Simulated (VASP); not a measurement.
# Ga8CN6 (a cell with a defect) in VASP: single point with PBE

Aim: the single point of Ga8CN6 (a cell with a defect) with PBE.

Program: VASP 6.6.1. These are calculated values, not measurements. Logs are shortened: lines on timing, memory, paths and dates and some standing lists are left out, and cuts for length are marked.

## (1) The cell of the first run

The cell holds a defect, 15 atoms: a = 6.380 Å, b = 5.525 Å, c = 5.189 Å, α = 90.00°, β = 90.00°, γ = 90.00°.

## (2) Single point, PBE

Input file INCAR:

```
SYSTEM = Ga8CN6
PREC = Accurate ; ENCUT = 520
EDIFF = 1E-6 ; ISMEAR = 0
SIGMA = 0.02 ; LREAL = .FALSE.
LASPH = .TRUE. ; NELM = 120
ALGO = Normal ; ISIF = 2
LWAVE = .FALSE. ; LCHARG = .TRUE.
GGA = PE ; LELF = .TRUE.
LVHAR = .TRUE. ; NBANDS = 82
GGA_COMPAT = .FALSE.
```

Input file KPOINTS:

```
regular mesh
0
G
  2 2 2
  0 0 0
```

Input file POSCAR:

```
Ga8CN6
1.0
   -3.1900000000     -5.5252420000      0.0000000000
    4.7850000000     -2.7626210000      0.0000000000
    0.0000000000      0.0000000000      5.1890000000
Ga N C
8 6 1
Direct
    0.5137311494      0.6528713410      0.0108722297
    0.4972639903      0.3321617825      0.4944972056
    0.2437894525      0.1553818920     -0.0019288880
    0.2462266928      0.8344010763      0.5001472345
    0.0139414980      0.6792310091     -0.0035563692
   -0.0026295936      0.3391359658      0.4952044710
    0.7511139997      0.1671819559      0.0016933899
    0.7462984192      0.8360931990      0.4950406629
    0.4949921521      0.3214424170      0.8742921565
    0.2427510671      0.1647397919      0.3755652341
   -0.0010095754      0.6714153510      0.3739865099
    0.0018289851      0.3412456557      0.8744137599
    0.7520230909      0.1693516531      0.3757633455
    0.7553534394      0.8334901717      0.8747138177
    0.4943253230      0.6685234651      1.3842950472
```

Potentials or basis: VASP PAW PBE potentials, release 64 (Ga_d, N, C).

The run is started by

```sh
$ cat potpaw_PBE.64/Ga_d/POTCAR potpaw_PBE.64/N/POTCAR potpaw_PBE.64/C/POTCAR > POTCAR
$ mpirun -np 1 vasp_std > vasp.out
```

OUTCAR:

```text
SYSTEM = Ga8CN6
   PREC = Accurate
   ENCUT = 520
   EDIFF = 1E-6
   ISMEAR = 0
   LREAL = .FALSE.
   LASPH = .TRUE.
   NELM = 120
   ISIF = 2
   GGA = PE

 ion  position               nearest neighbor table
   1  0.514  0.653  0.011-  15 1.94   9 1.97  14 1.97
   2  0.497  0.332  0.494-  15 1.94  13 1.96  10 1.97   9 1.97
   3  0.244  0.155  0.998-   9 1.96  10 1.96  12 1.96
   4  0.246  0.834  0.500-  15 1.93  11 1.93  10 1.94
   5  0.014  0.679  0.996-  14 1.96  11 1.96  12 1.97
   6  0.997  0.339  0.495-  13 1.93  10 1.94  11 1.94  12 1.97
   7  0.751  0.167  0.002-  13 1.94   9 1.96  14 1.96  12 1.98
   8  0.746  0.836  0.495-  15 1.94  13 1.94  11 1.95  14 1.97
   9  0.495  0.321  0.874-   3 1.96   7 1.96   1 1.97   2 1.97
  10  0.243  0.165  0.376-   4 1.94   6 1.94   3 1.96   2 1.97
  11  0.999  0.671  0.374-   4 1.93   6 1.94   8 1.95   5 1.96
  12  0.002  0.341  0.874-   3 1.96   6 1.97   5 1.97   7 1.98
  13  0.752  0.169  0.376-   6 1.93   7 1.94   8 1.94   2 1.96
  14  0.755  0.833  0.875-   7 1.96   5 1.96   1 1.97   8 1.97
  15  0.494  0.669  0.384-   4 1.93   8 1.94   1 1.94   2 1.94

  LATTYP: Found a simple orthorhombic cell.
 ALAT       =     5.1890000000
 B/A-ratio  =     1.0647990089
 C/A-ratio  =     1.2295239804

  Lattice vectors:

 A1 = (   0.0000000000,   0.0000000000,  -5.1890000000)
 A2 = (   4.7850000000,  -2.7626210000,   0.0000000000)
 A3 = (  -3.1900000000,  -5.5252420000,   0.0000000000)

Analysis of symmetry for initial positions (statically):
=====================================================================
 Subroutine PRICEL returns:
 Original cell was already a primitive cell.

 Routine SETGRP: Setting up the symmetry group for a
 simple orthorhombic supercell.

 Subroutine GETGRP returns: Found  1 space group operations
 (whereof  1 operations were pure point group operations)
 out of a pool of  8 trial point group operations.

The static configuration has the point symmetry C_1 .

Analysis of symmetry for dynamics (positions and initial velocities):
=====================================================================
 Subroutine PRICEL returns:
 Original cell was already a primitive cell.

 Routine SETGRP: Setting up the symmetry group for a
 simple orthorhombic supercell.

 Subroutine GETGRP returns: Found  1 space group operations
 (whereof  1 operations were pure point group operations)
 out of a pool of  8 trial point group operations.

The dynamic configuration has the point symmetry C_1 .

 Subroutine INISYM returns: Found  1 space group operations
 (whereof  1 operations are pure point group operations),
 and found     1 'primitive' translations

----------------------------------------------------------------------------------------

                                     Primitive cell

  volume of cell :     182.9177

  direct lattice vectors                    reciprocal lattice vectors
    -3.190000000 -5.525242000  0.000000000    -0.078369906 -0.135740661  0.000000000
     4.785000000 -2.762621000  0.000000000     0.156739812 -0.090493774  0.000000000
     0.000000000  0.000000000  5.189000000     0.000000000  0.000000000  0.192715359

  length of vectors
     6.379999934  5.525242057  5.189000000     0.156739814  0.180987546  0.192715359

  position of ions in fractional coordinates (direct lattice)
     0.513731149  0.652871341  0.010872230
     0.497263990  0.332161783  0.494497206
     0.243789453  0.155381892  0.998071112
     0.246226693  0.834401076  0.500147234
     0.013941498  0.679231009  0.996443631
     0.997370406  0.339135966  0.495204471
     0.751114000  0.167181956  0.001693390
     0.746298419  0.836093199  0.495040663
     0.494992152  0.321442417  0.874292156
     0.242751067  0.164739792  0.375565234
     0.998990425  0.671415351  0.373986510
     0.001828985  0.341245656  0.874413760
     0.752023091  0.169351653  0.375763345
     0.755353439  0.833490172  0.874713818
     0.494325323  0.668523465  0.384295047

  ion indices of the primitive-cell ions
   primitive index   ion index
                 1           1
                 2           2
                 3           3
                 4           4
                 5           5
                 6           6
                 7           7
                 8           8
                 9           9
                10          10
                11          11
                12          12
                13          13
                14          14
                15          15

----------------------------------------------------------------------------------------

 KPOINTS: regular mesh

Automatic generation of k-mesh.
 Grid dimensions read from file:
 generate k-points for:    2    2    2

 Generating k-lattice:

  Cartesian coordinates                     Fractional coordinates (reciprocal lattice)
    -0.039184953 -0.067870330  0.000000000     0.500000000  0.000000000  0.000000000
     0.078369906 -0.045246887  0.000000000     0.000000000  0.500000000  0.000000000
     0.000000000  0.000000000  0.096357680     0.000000000  0.000000000  0.500000000

  Length of vectors
     0.078369907  0.090493773  0.096357680

  Shift w.r.t. Gamma in fractional coordinates (k-lattice)
     0.000000000  0.000000000  0.000000000

 Subroutine IBZKPT returns following result:
 ===========================================

 Found      8 irreducible k-points:

 Following reciprocal coordinates:
            Coordinates               Weight
  0.000000  0.000000  0.000000      1.000000
  0.500000 -0.000000  0.000000      1.000000
  0.000000  0.500000  0.000000      1.000000
  0.500000  0.500000  0.000000      1.000000
  0.000000  0.000000  0.500000      1.000000
  0.500000 -0.000000  0.500000      1.000000
  0.000000  0.500000  0.500000      1.000000
  0.500000  0.500000  0.500000      1.000000
   k-points           NKPTS =      8   k-points in BZ     NKDIM =      8   number of bands    NBANDS=     82
   number of dos      NEDOS =    301   number of ions     NIONS =     15
   total plane-waves  NPLWV =  80640
   dimension x,y,z NGX =    48 NGY =   42 NGZ =   40
   dimension x,y,z NGXF=    96 NGYF=   84 NGZF=   80
   ions per type =               8   6   1
   NGX,Y,Z   is equivalent  to a cutoff of  12.51, 12.64, 12.82 a.u.
   NGXF,Y,Z  is equivalent  to a cutoff of  25.02, 25.27, 25.63 a.u.
 SYSTEM =  Ga8CN6
   PREC   = accura    normal or accurate (medium, high low for compatibility)
   ISTART =      0    job   : 0-new  1-cont  2-samecut
   ICHARG =      2    charge: 1-file 2-atom 10-const
   ISPIN  =      1    spin polarized calculation?
   LNONCOLLINEAR =      F non collinear calculations
   LSORBIT =      F    spin-orbit coupling
   LASPH  =      T    aspherical Exc in radial PAW
   ENCUT  =  520.0 eV  38.22 Ry    6.18 a.u.  11.86 10.27  9.65*2*pi/ulx,y,z
   NELM   =    120;   NELMIN=  2; NELMDL= -5     # of ELM steps
   EDIFF  = 0.1E-05   stopping-criterion for ELM
   LREAL  =      F    real-space projection
   EDIFFG = 0.1E-04   stopping-criterion for IOM
   NSW    =      0    number of steps for IOM
   IBRION =     -1    ionic relax: 0-MD 1-quasi-New 2-CG
   NFREE  =      0    steps in history (QN), initial steepest desc. (CG)
   ISIF   =      2    stress and relaxation
   ISYM   =      2    0-nonsym 1-usesym 2-fastsym
   POTIM  = 0.5000    time-step for ionic-motion
   TEBEG  =    0.0;   TEEND  =   0.0 temperature during run
   PSTRESS=    0.0 pullay stress
   NELECT =     138.0000    total number of electrons
   NUPDOWN=      -1.0000    fix difference up-down
   EMIN   =  10.00;   EMAX   =-10.00  energy-range for DOS
   EFERMI =   0.00;   METHOD = LEGACY
   ISMEAR =     0;   SIGMA  =   0.02  broadening in eV -4-tet -1-fermi 0-gaus
   EFERMI_NEDOS =   21; number of points for ismear=-14 and -15
   IALGO  =     38    algorithm
   IMIX   =      4    mixing-type and parameters
     AMIX     =   0.40;   BMIX     =  1.00
     AMIX_MAG =   1.60;   BMIX_MAG =  1.00
  volume/ion in A,a.u.               =      12.19        82.29
  Fermi-wavevector in a.u.,A,eV,Ry     =   1.490331  2.816317 30.219703  2.221086
  Thomas-Fermi vector in A             =   2.603126
   LORBIT       =      0    0 simple, 1 ext, 2 COOP (PROOUT), +10 PAW based schemes
   GGA     = PE    functional components
   LHFCALC =     F    Hartree Fock is set to
   AEXX    =    0.0000 exact exchange contribution
   IVDW    =     0    specifies the selected vdW correction
   LEPSILON=     F    determine dielectric tensor
   LRPA    =     F    only Hartree local field effects (RPA)
 non-spin polarized calculation
 Gauss-broadening in eV      SIGMA  =   0.02
  energy-cutoff  :      520.00
  volume of cell :      182.92
 maximum number of plane-waves:      4961
 NGX is ok and might be reduce to    48
   NGX = 23   NGY = 21   NGZ = 19

 number of electron     137.9999977 magnetization

 Free energy of the ion-electron system (eV)
  ---------------------------------------------------
  ext. energy  EPLUGINS =         0.00000000
  ---------------------------------------------------
  free energy    TOTEN  =       -85.04972702 eV

  energy without entropy =      -85.04972702  energy(sigma->0) =      -85.04972702

 E-fermi :   5.4404     XC(G=0): -11.4831

 val. band max:        5.2909304798   @ k =   0.0000   0.0000   0.0000
 cond. band min:       6.5272060924   @ k =   0.5000  -0.0000   0.0000
 fundamental gap:      1.2362756126
 Fermi energy:         5.4403726348

 k-point     1 :       0.0000    0.0000    0.0000
  band No.  band energies     occupation
      1     -10.7511      2.00000
      2     -10.1222      2.00000
      3     -10.0982      2.00000
      4     -10.0540      2.00000
      5      -9.9571      2.00000
      6      -9.8831      2.00000
[... 661 lines left out ...]
     80      12.5175      0.00000
     81      12.7134      0.00000
 [bands above 81 left out]

------------------------ aborting loop because EDIFF is reached ----------------------------------------

  FORCE on cell =-STRESS in cart. coord.  units (eV):
  Direction    XX          YY          ZZ          XY          YZ          ZX
  --------------------------------------------------------------------------------------
  -------------------------------------------------------------------------------------
  Total        7.1417122      5.1999301      4.4047523      2.0586343     -0.6399667     -0.6851922
  in kB       62.5543152     45.5462300     38.5812610     18.0315945     -5.6054739     -6.0016037
  external PRESSURE =      48.8939354 kB  Pullay stress =       0.0000000 kB

 VOLUME and BASIS-vectors are now :
 -----------------------------------------------------------------------------
  energy-cutoff  :      520.00
  volume of cell :      182.92
      direct lattice vectors                 reciprocal lattice vectors
    -3.190000000 -5.525242000  0.000000000    -0.078369906 -0.135740661  0.000000000
     4.785000000 -2.762621000  0.000000000     0.156739812 -0.090493774  0.000000000
     0.000000000  0.000000000  5.189000000     0.000000000  0.000000000  0.192715359

 POSITION                                       TOTAL-FORCE (eV/Angst)
 -----------------------------------------------------------------------------------
      1.48519     -4.64213      0.05642         0.006401      0.003713      0.022110
      0.00312     -3.66514      2.56595         0.017994     -0.012966     -0.011535
     -0.03419     -1.77626      5.17899        -0.006258      0.006063      0.001732
      3.20715     -3.66560      2.59526        -0.023559     -0.008302     -0.014941
      3.20565     -1.95349      5.17055         0.003738     -0.007246      0.001092
     -1.55885     -6.44762      2.56962         0.001165      0.000745     -0.004941
     -1.59609     -4.61195      0.00879        -0.000570     -0.001151      0.004963
      1.62001     -6.43329      2.56877        -0.001562      0.020397     -0.011858
     -0.04092     -3.62297      4.53670        -0.003597      0.002947     -0.007857
      0.01390     -1.79637      1.94881        -0.000994      0.006114      0.009248
      0.02594     -7.37453      1.94062         0.002572     -0.002394      0.010417
      1.62703     -0.95284      4.53733        -0.000794      0.000599     -0.004636
     -1.58861     -4.62296      1.94984        -0.001544     -0.002469      0.004492
      1.57867     -6.47613      4.53889         0.003991     -0.003516     -0.009704
      1.62199     -4.57814      1.99411         0.003015     -0.002533      0.011416
 -----------------------------------------------------------------------------------
    total drift:                                0.000758     -0.000060     -0.004584

  FREE ENERGIE OF THE ION-ELECTRON SYSTEM (eV)
  ---------------------------------------------------
  free  energy   TOTEN  =       -85.0497270246 eV

  energy  without entropy=      -85.0497270246  energy(sigma->0) =      -85.04972702
```

It took 4.1 min on 1 thread of Intel Xeon 8481C, shared host; peak memory 0.32 GiB.

What came out:

| Property | Result |
| --- | --- |
| Free energy | -85.0497 eV |
| Pressure | 4.9 GPa |
| Largest force | 0.029 eV/Å |
| Band gap on the k mesh | 1.24 eV |

Forces on the atoms (eV/Å):
```
Ga   0.006  0.004  0.022
Ga   0.018 -0.013 -0.012
Ga  -0.006  0.006  0.002
Ga  -0.024 -0.008 -0.015
Ga   0.004 -0.007  0.001
Ga   0.001  0.001 -0.005
Ga  -0.001 -0.001  0.005
Ga  -0.002  0.020 -0.012
N   -0.004  0.003 -0.008
N   -0.001  0.006  0.009
N    0.003 -0.002  0.010
N   -0.001  0.001 -0.005
N   -0.002 -0.002  0.004
N    0.004 -0.004 -0.010
C    0.003 -0.003  0.011
```

Caveat: the k points lie up to 0.61 Å⁻¹ apart.
